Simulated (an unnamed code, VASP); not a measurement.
**Cd in VASP and in the unnamed code**

```xyz
3
Lattice="5.2794 0.0000 0.0000 -2.6397 4.5721 0.0000 0.0000 0.0000 3.1759" Properties=species:S:1:pos:R:3 pbc="T T T"
Cd    0.0000    0.0000    0.0000
Cd    0.0000    3.0481    1.5880
Cd    2.6397    1.5240    1.5880
```

Alike in both runs: task single point; functional PBE; k mesh 9 × 9 × 13; occupations fermi-dirac, width 0.1 eV; no spin polarisation.

|  | VASP | unnamed code |
| --- | --- | --- |
| version | VASP 6.6.1 | unnamed code |
| potentials or method | VASP PAW PBE potentials, release 64 (Cd) | plane waves (420 eV) with PAW, scalar-relativistic |
| plane-wave cutoff (eV) | 520 | 420 |
| valence electrons in the cell | 36 | 60 |

VASP gave:

```
pressure (GPa) : -2.0
```

Question: Which values does the unnamed code return?

Answer: Pressure (GPa): -2.1.

VASP's potentials hold 36 valence electrons a cell and the unnamed code's 60, so a difference there can come from the potentials and not from the codes.
